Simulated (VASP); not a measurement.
# GaF in VASP: a series of runs, part 2 of 2

VASP 6.6.1. The steps go on from the part before.

## Step 3: Relaxation of cell and atoms, PBE, target pressure 20 GPa, at which the enthalpy is minimised

Input file INCAR:

```
SYSTEM = GaF
PREC = Accurate
ENCUT = 600
EDIFF = 1E-7
ISMEAR = -1
SIGMA = 0.05
LREAL = .FALSE.
LASPH = .TRUE.
NELM = 100
ALGO = Normal
ISIF = 3
LWAVE = .FALSE.
LCHARG = .FALSE.
GGA = PE
IBRION = 2
NSW = 60
EDIFFG = -0.01
PSTRESS = 200.0
```

Input file KPOINTS:

```
regular mesh
0
G
  8 8 8
  0 0 0
```

Input file POSCAR:

```
GaF
1.0
    0.0000000000      2.8462400000      2.8462400000
    2.8462400000      0.0000000000      2.8462400000
    2.8462400000      2.8462400000      0.0000000000
Ga F
1 1
Direct
    0.2500000000      0.2500000000      0.2500000000
    0.0000000000      0.0000000000      0.0000000000
```

Potentials or basis: VASP PAW PBE potentials, release 64 (Ga_d, F).

Launch:

```
$ cat potpaw_PBE.64/Ga_d/POTCAR potpaw_PBE.64/F/POTCAR > POTCAR
$ mpirun -np 1 vasp_std > vasp.out
```

It took 55 s on 1 thread of Intel Xeon 6975P-C (Granite Rapids), shared host; peak memory 0.2 GiB.

Results (log left out):

- Free energy: -6.9115 eV
- Relaxed volume: 16.07 Å³/atom
- Relaxed cell: a = 3.569 Å, b = 3.569 Å, c = 3.569 Å, α = 60.00°, β = 60.00°, γ = 60.00°
- Space group after relaxing (to 0.05 Å): F-43m (No. 216)
- Energy change on relaxing (the enthalpy is what falls): +314.5 meV/atom
- Ionic steps: 17
- Pressure after relaxing: 20.0 GPa
- Band gap on the k mesh: 0.39 eV, direct

Step by step:
```csv
step,energy change (eV),largest force (eV/Å),pressure (GPa),volume (Å³)
1,0.0000,0.0000,-0.15,46.12
2,1.0561,0.0000,29.64,29.34
3,0.6470,0.0000,20.40,31.99
4,0.6158,0.0000,19.67,32.24
5,0.6161,0.0000,19.68,32.24
6,0.6167,0.0000,19.68,32.24
7,0.6167,0.0000,19.68,32.24
8,0.6167,0.0000,19.68,32.24
9,0.6167,0.0000,19.68,32.24
10,0.6168,0.0000,19.68,32.24
11,0.6169,0.0000,19.69,32.24
12,0.6171,0.0000,19.70,32.23
13,0.6175,0.0000,19.73,32.23
14,0.6182,0.0000,19.71,32.22
15,0.6198,0.0000,19.75,32.21
16,0.6229,0.0000,19.84,32.19
17,0.6291,0.0000,20.00,32.14
```

Final structure:
```yaml
crystal:
  lattice:
    - [0.00000, 2.52343, 2.52343]
    - [2.52343, 0.00000, 2.52343]
    - [2.52343, 2.52343, 0.00000]
  atoms:
    - { symbol: Ga, position: [0.25000, 0.25000, 0.25000] }
    - { symbol: F, position: [0.00000, 0.00000, 0.00000] }
```

Levels at points of the mesh, in eV from the valence-band top:
```tsv
k point	band 7	band 8	band 9	band 10	band 11	band 12	band 13	band 14
(0.00, 0.00, 0.00)	-6.16	-6.16	-6.16	-5.76	6.67	6.67	6.67	11.56
(0.50, 0.00, 0.00)	-8.65	-6.42	-6.42	-1.79	1.41	6.53	6.53	10.78
(0.50, 0.50, 0.00)	-8.39	-6.90	-6.90	0.00	0.39	6.27	6.27	6.35
```

Caveat: the cell is relaxed towards a set pressure, so the enthalpy falls and the energy may rise; the volume moved by over 15 % at a fixed basis, so the end points are rough.

## Step 4: Relaxation of cell and atoms, PBE, target pressure 30 GPa, at which the enthalpy is minimised

Input file INCAR:

```
  PREC = Accurate
  ENCUT = 600
  EDIFF = 1E-7
  ISMEAR = -1
  SIGMA = 0.05
  LREAL = False
  LASPH = True
  NELM = 100
  ALGO = Normal
  ISIF = 3
  LWAVE = False
  LCHARG = False
  GGA = PE
  IBRION = 2
  NSW = 60
  EDIFFG = -0.01
  PSTRESS = 300.0
```

Input file KPOINTS:

```
Automatic mesh
0
Gamma
  8 8 8
```

POSCAR is that of step 3.

Launch:

```
$ cat potpaw_PBE.64/Ga_d/POTCAR potpaw_PBE.64/F/POTCAR > POTCAR
$ mpirun -np 1 vasp_std > vasp.out
```

Run time: 21 s. Hardware: 1 thread of Intel Xeon 6975P-C (Granite Rapids), shared host; peak memory 0.19 GiB.

The run converged. Its results:

| Quantity | Value |
| --- | --- |
| Free energy | -6.4587 eV |
| Relaxed volume | 14.60 Å³/atom |
| Relaxed cell | a = 3.457 Å, b = 3.457 Å, c = 3.457 Å, α = 60.00°, β = 60.00°, γ = 60.00° |
| Space group after relaxing (to 0.05 Å) | F-43m (No. 216) |
| Energy change on relaxing (the enthalpy is what falls) | +540.9 meV/atom |
| Ionic steps | 3 |
| Pressure after relaxing | 30.1 GPa |

The path:
```
step  energy change (eV)  largest force (eV/Å)  pressure (GPa)  volume (Å³)
   1              0.0000                0.0000           -0.15        46.12
   2              2.9440                0.0000           69.02        22.79
   3              1.0819                0.0000           30.11        29.20
```

Final structure:
```xyz
2
Lattice="0.0000 2.4441 2.4441 2.4441 0.0000 2.4441 2.4441 2.4441 0.0000" Properties=species:S:1:pos:R:3 pbc="T T T"
Ga    1.2221    1.2221    1.2221
F     0.0000    0.0000    0.0000
```

Levels at points of the mesh, in eV from the Fermi level:
```csv
k point,band 8,band 9,band 10,band 11,band 12,band 13
"(0.00, 0.00, 0.00)",-7.16,-7.16,-6.44,6.57,6.57,6.57
"(0.50, 0.00, 0.00)",-7.47,-7.47,-2.13,0.87,6.39,6.39
"(0.50, 0.50, 0.00)",-8.03,-8.03,-0.31,-0.08,5.82,6.21
```

Caveat: the cell is relaxed towards a set pressure, so the enthalpy falls and the energy may rise; the volume moved by over 15 % at a fixed basis, so the end points are rough.

## Step 5: Single point, PBE (atoms moved at random)

Input file INCAR:

```
SYSTEM = GaF
  PREC = Accurate
  ENCUT = 520
  EDIFF = 1E-6
  ISMEAR = -1
  SIGMA = 0.05
  LREAL = .FALSE.
  LASPH = .TRUE.
  NELM = 100
  ALGO = Normal
  ISIF = 2
  LWAVE = .FALSE.
  LCHARG = .FALSE.
  GGA = PE
  NBANDS = 17
```

Input file KPOINTS:

```
regular mesh
0
G
  8 8 8
  0 0 0
```

Input file POSCAR:

```
GaF
1.0
    0.0000000000      2.8462400000      2.8462400000
    2.8462400000      0.0000000000      2.8462400000
    2.8462400000      2.8462400000      0.0000000000
Ga F
1 1
Direct
    0.2455080000      0.2565900000      0.2613410000
   -0.0041280000      0.0133460000     -0.0016350000
```

Launch:

```
$ cat potpaw_PBE.64/Ga_d/POTCAR potpaw_PBE.64/F/POTCAR > POTCAR
$ mpirun -np 1 vasp_std > vasp.out
```

Run time: 1.7 min. Hardware: 1 thread of Intel Xeon Platinum 8488C (Sapphire Rapids), shared host; peak memory 0.31 GiB.

Results (log left out):

```
Free energy            : -7.5389 eV
Pressure               : -0.1 GPa
Largest force          : 0.011 eV/Å
Band gap on the k mesh : 2.27 eV, indirect (least direct gap 2.28 eV)
```

Forces in eV/Å, atoms in the order of the input:
```
Ga  -0.004 -0.009  0.005
F    0.004  0.009 -0.005
```

Levels at points of the mesh, in eV from the valence-band top:
```
           k point  band 6  band 7  band 8  band 9  band 10  band 11  band 12  band 13  band 14  band 15
(0.00, 0.00, 0.00)  -13.42   -3.94   -3.30   -3.24    -3.22     6.49     6.51     6.59     9.94    13.53
(0.50, 0.00, 0.00)  -13.40   -5.14   -3.44   -3.36    -1.04     2.78     6.35     6.56    10.52    12.32
(0.00, 0.50, 0.00)  -13.40   -5.09   -3.44   -3.37    -1.08     2.76     6.36     6.54    10.51    12.36
(0.00, 0.00, 0.50)  -13.39   -5.23   -3.39   -3.37    -0.96     2.82     6.43     6.49    10.54    12.31
(0.50, 0.50, 0.50)  -13.40   -5.10   -3.44   -3.37    -1.07     2.76     6.35     6.55    10.51    12.35
(0.50, 0.50, 0.00)  -13.40   -5.08   -3.67   -3.64    -0.01     2.27     6.08     6.14     7.62    11.01
(0.00, 0.50, 0.50)  -13.40   -5.08   -3.67   -3.64    -0.01     2.27     6.09     6.14     7.62    11.01
(0.50, 0.00, 0.50)  -13.40   -5.07   -3.69   -3.63    -0.01     2.27     6.06     6.16     7.62    11.01
```

Caveat: the cell differs from its parent crystal (atoms moved at random). A k mesh can miss the band edges.

## Step 6: Single point, PBE

This run uses another cell than the first one, of 22.14 Å³/atom, 0.960 times its volume.

Input file INCAR:

```
SYSTEM = GaF
ALGO     = Normal         ! electronic algorithm
EDIFF    = 1E-6           ! SCF threshold, eV
ENCUT    = 520            ! plane-wave cutoff, eV
GGA      = PE             ! functional
ISIF     = 2              ! what is computed and relaxed
ISMEAR   = -1             ! smearing method
LASPH    = .True.         ! aspherical terms in the spheres
LCHARG   = .True.         ! write CHGCAR
LELF     = .True.         ! ELF
LREAL    = .False.        ! projectors in reciprocal space
LVHAR    = .True.       
LWAVE    = .False.        ! write WAVECAR
NBANDS   = 17             ! bands
NELM     = 100            ! most SCF steps
PREC     = Accurate       ! precision mode
SIGMA    = 0.05           ! smearing width, eV
```

Input file KPOINTS:

```
k-points
0
Gamma
  8 8 8
  0 0 0
```

Input file POSCAR:

```
GaF
1.0
    0.0000000000      2.8077725818      2.8077725818
    2.8077725818      0.0000000000      2.8077725818
    2.8077725818      2.8077725818      0.0000000000
Ga F
1 1
Direct
    0.2500000000      0.2500000000      0.2500000000
    0.0000000000      0.0000000000      0.0000000000
```

Potentials or basis: VASP PAW PBE potentials, release 64 (Ga_d, F).

Launch:

```
$ cat potpaw_PBE.64/Ga_d/POTCAR potpaw_PBE.64/F/POTCAR > POTCAR
$ mpirun -np 1 vasp_std > vasp.out
```

It took 39 s on 1 thread of Intel Xeon 6975P-C, shared host; peak memory 0.17 GiB.

It converged, with:

| Property | Result |
| --- | --- |
| Free energy | -7.5322 eV |
| Pressure | 1.1 GPa |
| Band gap on the k mesh | 2.10 eV, indirect (least direct gap 2.11 eV) |

Levels at points of the mesh, in eV from the valence-band top:
```tsv
k point	band 8	band 9	band 10	band 11	band 12	band 13
(0.00, 0.00, 0.00)	-3.53	-3.53	-3.53	6.57	6.57	6.57
(0.50, 0.00, 0.00)	-3.68	-3.68	-1.11	2.66	6.48	6.48
(0.50, 0.50, 0.00)	-3.97	-3.97	-0.01	2.10	6.14	6.14
```

## Step 7: The runs side by side

| task | cell | cutoff (eV) | gap on the mesh (eV) | pressure (GPa) |
| --- | --- | --- | --- | --- |
| relaxation of cell and atoms | relaxed to 10 GPa from a = 4.025 Å, angles 60.0°, 2 atoms | 600 | 1.14 | 10.0 |
| relaxation of cell and atoms | relaxed to 20 GPa from a = 4.025 Å, angles 60.0°, 2 atoms | 600 | 0.39 | 20.0 |
| relaxation of cell and atoms | relaxed to 30 GPa from a = 4.025 Å, angles 60.0°, 2 atoms | 600 | - | 30.1 |
| single point | a = 4.025 Å, angles 60.0°, 2 atoms | 520 | 2.27 | -0.1 |
| single point | a = 3.971 Å, angles 60.0°, 2 atoms | 520 | 2.10 | 1.1 |

Alike in all rows: level PBE; potentials or basis VASP PAW PBE potentials, release 64 (Ga_d, F); no spin polarisation; k mesh 8 × 8 × 8; smearing fermi-dirac 0.05 eV.

Caveats: the cell is relaxed towards a set pressure, so the enthalpy falls and the energy may rise (some runs); the volume moved by over 15 % at a fixed basis, so the end points are rough (some runs).

Absolute energies hang on the potentials; compare differences alone.
